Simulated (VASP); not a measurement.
# ZnO (P1) in VASP: notebook

The runs below take ZnO through single point, with PBE.

All numbers are computed with VASP 6.6.1; they aren't measurements. Logs are shortened: lines on timing, memory, paths and dates and some standing lists are left out, and cuts for length are marked.

## (1) The cell of the first run

The typed cell holds 8 atoms: a = 5.554 Å, b = 5.547 Å, c = 3.223 Å, α = 89.45°, β = 89.51°, γ = 91.04°.

## (2) Single point, PBE

File INCAR:

```
SYSTEM = ZnO
PREC     = Accurate       ! precision mode
ENCUT    = 520            ! plane-wave cutoff, eV
EDIFF    = 1E-7           ! SCF threshold, eV
ISMEAR   = 0              ! smearing method
SIGMA    = 0.02           ! smearing width, eV
LREAL    = .FALSE.        ! projectors in reciprocal space
LASPH    = .TRUE.         ! aspherical terms in the spheres
NELM     = 100            ! most SCF steps
ALGO     = Normal         ! electronic algorithm
ISIF     = 2              ! what is computed and relaxed
LWAVE    = .FALSE.        ! write WAVECAR
LCHARG   = .FALSE.        ! write CHGCAR
GGA      = PE             ! functional
NBANDS   = 46             ! bands
```

File KPOINTS:

```
regular mesh
0
G
  1 1 1
  0 0 0
```

File POSCAR:

```
ZnO
1.0
    5.5539546584     -0.0503760360      0.0235822991
   -0.0503760360      5.5467280848      0.0265082227
    0.0139281413      0.0156562458      3.2233220933
Zn O
4 4
Direct
    0.1733351307      0.1899589949      0.5041649851
    0.8086977962      0.8148778227      0.5152137959
    0.7029577823      0.3202943207     -0.0051786393
    0.3209361304      0.6690044796      0.0256401343
    0.8133852284      0.1758602060      0.4796137894
    0.2091628896      0.8178268878      0.4975737415
    0.6754096999      0.6901926661     -0.0273025093
    0.3115893208      0.2971266851     -0.0065755443
```

Potentials or basis: VASP PAW PBE potentials, release 64 (Zn, O).

Started as:

```
> cat potpaw_PBE.64/Zn/POTCAR potpaw_PBE.64/O/POTCAR > POTCAR
> mpirun -np 1 vasp_gam > vasp.out
```

OUTCAR:

```text
SYSTEM = ZnO
   PREC = Accurate
   ENCUT = 520
   EDIFF = 1E-7
   ISMEAR = 0
   LREAL = .FALSE.
   LASPH = .TRUE.
   NELM = 100
   ISIF = 2
   GGA = PE

 ion  position               nearest neighbor table
   1  0.173  0.190  0.504-   8 1.86   8 1.90   5 2.00   6 2.08   2 2.88
   2  0.809  0.815  0.515-   7 1.77   5 2.00   7 2.03   6 2.22   1 2.88
   3  0.703  0.320  0.995-   5 1.86   5 1.95   7 2.06   8 2.18   4 2.90
   4  0.321  0.669  0.026-   6 1.85   7 1.98   6 1.99   8 2.07   3 2.90
   5  0.813  0.176  0.480-   3 1.86   3 1.95   1 2.00   2 2.00
   6  0.209  0.818  0.498-   4 1.85   4 1.99   1 2.08   2 2.22
   7  0.675  0.690  0.973-   2 1.77   4 1.98   2 2.03   3 2.06
   8  0.312  0.297  0.993-   1 1.86   1 1.90   4 2.07   3 2.18

  LATTYP: Found a triclinic cell.
 ALAT       =     5.5470201800
 B/A-ratio  =     1.4279040726
 C/A-ratio  =     0.5811030252
 COS(alpha) =     0.0007443012
 COS(beta)  =     0.0095962983
 COS(gamma) =     0.7130407823

  Lattice vectors:

 A1 = (  -0.0503760360,   5.5467280848,   0.0265082227)
 A2 = (  -5.6043306944,   5.5971041208,   0.0029259236)
 A3 = (   0.0139281413,   0.0156562458,   3.2233220933)

Analysis of symmetry for initial positions (statically):
=====================================================================
 Subroutine PRICEL returns:
 Original cell was already a primitive cell.

 Routine SETGRP: Setting up the symmetry group for a
 triclinic supercell.

 Subroutine GETGRP returns: Found  1 space group operations
 (whereof  1 operations were pure point group operations)
 out of a pool of  2 trial point group operations.

The static configuration has the point symmetry C_1 .

Analysis of symmetry for dynamics (positions and initial velocities):
=====================================================================
 Subroutine PRICEL returns:
 Original cell was already a primitive cell.

 Routine SETGRP: Setting up the symmetry group for a
 triclinic supercell.

 Subroutine GETGRP returns: Found  1 space group operations
 (whereof  1 operations were pure point group operations)
 out of a pool of  2 trial point group operations.

The dynamic configuration has the point symmetry C_1 .

 Subroutine INISYM returns: Found  1 space group operations
 (whereof  1 operations are pure point group operations),
 and found     1 'primitive' translations

----------------------------------------------------------------------------------------

                                     Primitive cell

  volume of cell :      99.2862

  direct lattice vectors                    reciprocal lattice vectors
     5.553954658 -0.050376036  0.023582299     0.180070089  0.001639174 -0.000786054
    -0.050376036  5.546728085  0.026508223     0.001639174  0.180305572 -0.000882859
     0.013928141  0.015656246  3.223322093    -0.001330900 -0.001494804  0.310251942

  length of vectors
     5.554233180  5.547020180  3.223390207     0.180079266  0.180315184  0.310258398

  position of ions in fractional coordinates (direct lattice)
     0.173335131  0.189958995  0.504164985
     0.808697796  0.814877823  0.515213796
     0.702957782  0.320294321  0.994821361
     0.320936130  0.669004480  0.025640134
     0.813385228  0.175860206  0.479613789
     0.209162890  0.817826888  0.497573741
     0.675409700  0.690192666  0.972697491
     0.311589321  0.297126685  0.993424456

  ion indices of the primitive-cell ions
   primitive index   ion index
                 1           1
                 2           2
                 3           3
                 4           4
                 5           5
                 6           6
                 7           7
                 8           8

----------------------------------------------------------------------------------------

 KPOINTS: regular mesh

Automatic generation of k-mesh.
 Grid dimensions read from file:
 generate k-points for:    1    1    1

 Generating k-lattice:

  Cartesian coordinates                     Fractional coordinates (reciprocal lattice)
     0.180070089  0.001639174 -0.000786054     1.000000000 -0.000000000  0.000000000
     0.001639174  0.180305572 -0.000882859    -0.000000000  1.000000000  0.000000000
    -0.001330900 -0.001494804  0.310251942     0.000000000  0.000000000  1.000000000

  Length of vectors
     0.180079266  0.180315184  0.310258398

  Shift w.r.t. Gamma in fractional coordinates (k-lattice)
     0.000000000  0.000000000  0.000000000

 Subroutine IBZKPT returns following result:
 ===========================================

 Found      1 irreducible k-points:

 Following reciprocal coordinates:
            Coordinates               Weight
  0.000000  0.000000  0.000000      1.000000
   k-points           NKPTS =      1   k-points in BZ     NKDIM =      1   number of bands    NBANDS=     46
   number of dos      NEDOS =    301   number of ions     NIONS =      8
   total plane-waves  NPLWV =  42336
   dimension x,y,z NGX =    42 NGY =   42 NGZ =   24
   dimension x,y,z NGXF=    84 NGYF=   84 NGZF=   48
   ions per type =               4   4
   NGX,Y,Z   is equivalent  to a cutoff of  12.57, 12.59, 12.38 a.u.
   NGXF,Y,Z  is equivalent  to a cutoff of  25.14, 25.18, 24.76 a.u.
 SYSTEM =  ZnO
   PREC   = accura    normal or accurate (medium, high low for compatibility)
   ISTART =      0    job   : 0-new  1-cont  2-samecut
   ICHARG =      2    charge: 1-file 2-atom 10-const
   ISPIN  =      1    spin polarized calculation?
   LNONCOLLINEAR =      F non collinear calculations
   LSORBIT =      F    spin-orbit coupling
   LASPH  =      T    aspherical Exc in radial PAW
   ENCUT  =  520.0 eV  38.22 Ry    6.18 a.u.  10.33 10.31  5.99*2*pi/ulx,y,z
   NELM   =    100;   NELMIN=  2; NELMDL= -5     # of ELM steps
   EDIFF  = 0.1E-06   stopping-criterion for ELM
   LREAL  =      F    real-space projection
   EDIFFG = 0.1E-05   stopping-criterion for IOM
   NSW    =      0    number of steps for IOM
   IBRION =     -1    ionic relax: 0-MD 1-quasi-New 2-CG
   NFREE  =      0    steps in history (QN), initial steepest desc. (CG)
   ISIF   =      2    stress and relaxation
   ISYM   =      2    0-nonsym 1-usesym 2-fastsym
   POTIM  = 0.5000    time-step for ionic-motion
   TEBEG  =    0.0;   TEEND  =   0.0 temperature during run
   PSTRESS=    0.0 pullay stress
   NELECT =      72.0000    total number of electrons
   NUPDOWN=      -1.0000    fix difference up-down
   EMIN   =  10.00;   EMAX   =-10.00  energy-range for DOS
   EFERMI =   0.00;   METHOD = LEGACY
   ISMEAR =     0;   SIGMA  =   0.02  broadening in eV -4-tet -1-fermi 0-gaus
   EFERMI_NEDOS =   21; number of points for ismear=-14 and -15
   IALGO  =     38    algorithm
   IMIX   =      4    mixing-type and parameters
     AMIX     =   0.40;   BMIX     =  1.00
     AMIX_MAG =   1.60;   BMIX_MAG =  1.00
  volume/ion in A,a.u.               =      12.41        83.75
  Fermi-wavevector in a.u.,A,eV,Ry     =   1.470808  2.779424 29.433165  2.163277
  Thomas-Fermi vector in A             =   2.586020
   LORBIT       =      0    0 simple, 1 ext, 2 COOP (PROOUT), +10 PAW based schemes
   GGA     = PE    functional components
   LHFCALC =     F    Hartree Fock is set to
   AEXX    =    0.0000 exact exchange contribution
   IVDW    =     0    specifies the selected vdW correction
   LEPSILON=     F    determine dielectric tensor
   LRPA    =     F    only Hartree local field effects (RPA)
 non-spin polarized calculation
 Gauss-broadening in eV      SIGMA  =   0.02
  energy-cutoff  :      520.00
  volume of cell :       99.29
 maximum number of plane-waves:      1318
 NGX is ok and might be reduce to    42
   NGX = 21   NGY = 21   NGZ = 11

 number of electron      72.0000012 magnetization

 Free energy of the ion-electron system (eV)
  ---------------------------------------------------
  ext. energy  EPLUGINS =         0.00000000
  ---------------------------------------------------
  free energy    TOTEN  =       -26.96266601 eV

  energy without entropy =      -26.96266601  energy(sigma->0) =      -26.96266601

 E-fermi :   1.8189     XC(G=0): -10.5435

 val. band max:        1.6309477461   @ k =   0.0000   0.0000   0.0000
 cond. band min:       1.9577552134   @ k =   0.0000   0.0000   0.0000
 fundamental gap:      0.3268074673
 Fermi energy:         1.8189265474

 k-point     1 :       0.0000    0.0000    0.0000
  band No.  band energies     occupation
      1     -16.7797      2.00000
      2     -16.2269      2.00000
      3     -15.8045      2.00000
      4     -15.3088      2.00000
      5      -5.3637      2.00000
      6      -5.2364      2.00000
      7      -5.0718      2.00000
      8      -4.7258      2.00000
      9      -4.6487      2.00000
     10      -4.5947      2.00000
     11      -4.5077      2.00000
     12      -4.3852      2.00000
     13      -4.1274      2.00000
     14      -4.1081      2.00000
     15      -4.0097      2.00000
     16      -3.9009      2.00000
     17      -3.8407      2.00000
     18      -3.7587      2.00000
     19      -3.7326      2.00000
     20      -3.6656      2.00000
     21      -3.4038      2.00000
     22      -3.2962      2.00000
     23      -3.2654      2.00000
     24      -3.2219      2.00000
     25      -3.2107      2.00000
     26      -2.5487      2.00000
     27      -2.1384      2.00000
     28      -1.9044      2.00000
     29      -0.7344      2.00000
     30       0.2733      2.00000
     31       0.6563      2.00000
     32       0.7121      2.00000
     33       0.9388      2.00000
     34       1.2598      2.00000
     35       1.4105      2.00000
     36       1.6309      2.00000
     37       1.9578      0.00000
     38       6.3189      0.00000
     39       6.3409      0.00000
     40       8.1557      0.00000
     41       8.3123      0.00000
     42       9.5484      0.00000
     43       9.7262      0.00000
     44      11.3858      0.00000
     45      11.6758      0.00000
     46      13.5051      0.00000

------------------------ aborting loop because EDIFF is reached ----------------------------------------

  FORCE on cell =-STRESS in cart. coord.  units (eV):
  Direction    XX          YY          ZZ          XY          YZ          ZX
  --------------------------------------------------------------------------------------
  -------------------------------------------------------------------------------------
  Total        5.0090211      5.3967051     20.6235830      0.8933932     -1.3118546     -1.7650655
  in kB       80.8303621     87.0864031    332.8018880     14.4166477    -21.1693429    -28.4827882
  external PRESSURE =     166.9062177 kB  Pullay stress =       0.0000000 kB

 VOLUME and BASIS-vectors are now :
 -----------------------------------------------------------------------------
  energy-cutoff  :      520.00
  volume of cell :       99.29
      direct lattice vectors                 reciprocal lattice vectors
     5.553954658 -0.050376036  0.023582299     0.180070089  0.001639174 -0.000786054
    -0.050376036  5.546728085  0.026508223     0.001639174  0.180305572 -0.000882859
     0.013928141  0.015656246  3.223322093    -0.001330900 -0.001494804  0.310251942

 POSITION                                       TOTAL-FORCE (eV/Angst)
 -----------------------------------------------------------------------------------
      0.96015      1.05281      1.63421        -0.678317     -1.234596     -0.114874
      4.45760      4.48723      1.70137         2.279945      1.443487     -2.180324
      3.90192      1.75675      3.23170        -1.548839      1.388208     -0.530090
      1.74912      3.69502      0.10795         0.216838     -1.245326     -0.856614
      4.51533      0.94198      1.56979         1.014224     -1.622659      0.468474
      1.12741      4.53352      1.63045        -2.139658      1.836606      0.905872
      3.72997      3.80952      3.16954        -1.558125     -2.380430      2.178685
      1.72942      1.64794      3.21735         2.413932      1.814710      0.128870
 -----------------------------------------------------------------------------------
    total drift:                                0.000070     -0.000559     -0.001526

  FREE ENERGIE OF THE ION-ELECTRON SYSTEM (eV)
  ---------------------------------------------------
  free  energy   TOTEN  =       -26.9626660127 eV

  energy  without entropy=      -26.9626660127  energy(sigma->0) =      -26.96266601
```

Wall time 19 s (1 thread of AMD EPYC 7R43 (Zen 3), shared host); peak memory 0.15 GiB.

What came out:

```
Free energy            : -26.9627 eV
Pressure               : 16.7 GPa
Largest force          : 3.583 eV/Å
Band gap on the k mesh : 0.33 eV
```

Forces in eV/Å, atoms in the order of the input:
```
Zn  -0.678 -1.235 -0.115
Zn   2.280  1.443 -2.180
Zn  -1.549  1.388 -0.530
Zn   0.217 -1.245 -0.857
O    1.014 -1.623  0.468
O   -2.140  1.837  0.906
O   -1.558 -2.380  2.179
O    2.414  1.815  0.129
```

Caveat: the k points lie up to 1.95 Å⁻¹ apart; forces of over 1 eV/Å act on the atoms, so gaps and moduli don't describe the material at rest. A k mesh can miss the band edges.

## (3) Single point, PBE

File INCAR:

```
PREC = Accurate ; ENCUT = 520
EDIFF = 1E-6 ; ISMEAR = 0
SIGMA = 0.02 ; LREAL = False
LASPH = True ; NELM = 60
ALGO = Normal ; ISIF = 2
LWAVE = False ; LCHARG = True
GGA = PE ; LELF = True
LVHAR = True ; NBANDS = 46
```

File KPOINTS:

```
regular mesh
0
Gamma
  1 1 2
```

POSCAR is that of step 2.

Potentials or basis: VASP PAW PBE potentials, release 64 (Zn, O).

Started as:

```
> cat potpaw_PBE.64/Zn/POTCAR potpaw_PBE.64/O/POTCAR > POTCAR
> mpirun -np 1 vasp_std > vasp.out
```

OUTCAR:

```text
PREC = Accurate
   ENCUT = 520
   EDIFF = 1E-6
   ISMEAR = 0
   LREAL = False
   LASPH = True
   NELM = 60
   ISIF = 2
   GGA = PE

 ion  position               nearest neighbor table
   1  0.173  0.190  0.504-   8 1.86   8 1.90   5 2.00   6 2.08   2 2.88
   2  0.809  0.815  0.515-   7 1.77   5 2.00   7 2.03   6 2.22   1 2.88
   3  0.703  0.320  0.995-   5 1.86   5 1.95   7 2.06   8 2.18   4 2.90
[... 294 lines left out ...]
  -------------------------------------------------------------------------------------
  Total       -1.2054739     -1.0787768     13.1558155      0.9484842     -1.4041477     -1.8664469
  in kB      -19.4526807    -17.4081754    212.2948401     15.3056491    -22.6586720    -30.1187754
  external PRESSURE =      58.4779946 kB  Pullay stress =       0.0000000 kB

 VOLUME and BASIS-vectors are now :
 -----------------------------------------------------------------------------
  energy-cutoff  :      520.00
  volume of cell :       99.29
      direct lattice vectors                 reciprocal lattice vectors
     5.553954658 -0.050376036  0.023582299     0.180070089  0.001639174 -0.000786054
    -0.050376036  5.546728085  0.026508223     0.001639174  0.180305572 -0.000882859
     0.013928141  0.015656246  3.223322093    -0.001330900 -0.001494804  0.310251942

 POSITION                                       TOTAL-FORCE (eV/Angst)
 -----------------------------------------------------------------------------------
      0.96015      1.05281      1.63421         0.145647     -0.813934     -0.275915
      4.45760      4.48723      1.70137         1.500738      0.735862     -2.272380
      3.90192      1.75675      3.23170        -1.097580      0.516866     -0.623282
      1.74912      3.69502      0.10795        -0.438003     -0.313999     -1.051217
      4.51533      0.94198      1.56979         0.260472     -0.366846      0.650635
      1.12741      4.53352      1.63045        -1.554861      0.592459      0.945729
      3.72997      3.80952      3.16954        -0.191873     -1.545186      2.376371
      1.72942      1.64794      3.21735         1.375460      1.194779      0.250059
 -----------------------------------------------------------------------------------
    total drift:                               -0.000210     -0.000941     -0.000992

  FREE ENERGIE OF THE ION-ELECTRON SYSTEM (eV)
  ---------------------------------------------------
  free  energy   TOTEN  =       -34.5364019189 eV

  energy  without entropy=      -34.5364019189  energy(sigma->0) =      -34.53640192
```

Wall time 26 s (1 thread of AMD EPYC 7R43 (Zen 3), shared host); peak memory 0.15 GiB.

Results:

```
Free energy            : -34.5364 eV
Pressure               : 5.8 GPa
Largest force          : 2.841 eV/Å
Band gap on the k mesh : 0.66 eV, direct
```

Forces on the atoms (eV/Å):
```
Zn   0.146 -0.814 -0.276
Zn   1.501  0.736 -2.272
Zn  -1.098  0.517 -0.623
Zn  -0.438 -0.314 -1.051
O    0.260 -0.367  0.651
O   -1.555  0.592  0.946
O   -0.192 -1.545  2.376
O    1.375  1.195  0.250
```

Levels at points of the mesh, in eV from the valence-band top:
| k point | band 32 | band 33 | band 34 | band 35 | band 36 | band 37 | band 38 | band 39 | band 40 | band 41 |
| --- | --- | --- | --- | --- | --- | --- | --- | --- | --- | --- |
| (0.00, 0.00, 0.00) | -0.89 | -0.61 | -0.28 | -0.13 | 0.00 | 0.66 | 5.04 | 5.07 | 6.81 | 6.98 |
| (0.00, 0.00, 0.50) | -2.02 | -1.95 | -1.79 | -1.33 | -1.13 | 5.52 | 5.55 | 7.61 | 7.76 | 7.89 |

Caveat: the k points lie up to 1.13 Å⁻¹ apart; forces of over 1 eV/Å act on the atoms, so gaps and moduli don't describe the material at rest.

## (4) Single point, PBE

File INCAR:

```
SYSTEM = ZnO
ALGO = Normal ; EDIFF = 1E-6
ENCUT = 520 ; GGA = PE
ISIF = 2 ; ISMEAR = 0
LASPH = .TRUE. ; LCHARG = .FALSE.
LREAL = .FALSE. ; LWAVE = .FALSE.
NBANDS = 46 ; NELM = 60
PREC = Accurate ; SIGMA = 0.02
```

File KPOINTS:

```
k-points
0
G
  2 2 4
  0 0 0
```

POSCAR is that of step 3.

Started as:

```
> cat potpaw_PBE.64/Zn/POTCAR potpaw_PBE.64/O/POTCAR > POTCAR
> mpirun -np 1 vasp_std > vasp.out
```

Run time: 94 s. Hardware: 1 thread of AMD EPYC 7R43 (Zen 3), shared host; peak memory 0.17 GiB.

Results (log left out):

| Property | Result |
| --- | --- |
| Free energy | -34.7845 eV |
| Pressure | 8.1 GPa |
| Largest force | 2.748 eV/Å |
| Band gap on the k mesh | 0.69 eV, direct |

Forces in eV/Å, atoms in the order of the input:
```
Zn   0.138 -0.938 -0.316
Zn   1.439  0.773 -2.210
Zn  -1.143  0.449 -0.649
Zn  -0.331 -0.222 -1.035
O    0.221 -0.090  0.639
O   -1.430  0.291  0.994
O    0.033 -1.405  2.269
O    1.075  1.141  0.309
```

Stress tensor (GPa, compression positive):
```
 3.91  1.42 -2.92
 1.42  3.95 -2.16
-2.92 -2.16 16.47
```

Levels at points of the mesh, in eV from the valence-band top:
```
           k point  band 32  band 33  band 34  band 35  band 36  band 37  band 38  band 39  band 40  band 41
(0.00, 0.00, 0.00)    -0.88    -0.62    -0.29    -0.15     0.00     0.69     5.07     5.10     6.82     6.98
(0.50, 0.00, 0.00)    -1.31    -0.84    -0.63    -0.29    -0.14     2.84     3.27     5.84     6.20     7.60
(0.00, 0.50, 0.00)    -1.47    -0.59    -0.50    -0.47    -0.31     2.91     3.19     5.97     6.07     7.85
(0.50, 0.50, 0.00)    -1.25    -1.03    -0.80    -0.71    -0.57     3.88     4.15     4.27     5.33     8.06
(0.00, 0.00, 0.50)    -2.01    -1.94    -1.78    -1.33    -1.14     5.53     5.55     7.62     7.78     7.90
(0.50, 0.00, 0.50)    -1.95    -1.67    -1.53    -1.19    -0.91     5.31     6.02     6.10     7.01     7.43
(0.00, 0.50, 0.50)    -1.94    -1.74    -1.54    -1.13    -0.95     5.30     6.04     6.13     7.13     7.49
(0.50, 0.50, 0.50)    -1.68    -1.51    -1.40    -1.22    -0.93     5.21     5.25     5.51     5.81     7.74
```

Caveat: the k points lie up to 0.57 Å⁻¹ apart; forces of over 1 eV/Å act on the atoms, so gaps and moduli don't describe the material at rest.

(Continued in part 2 of 2.)
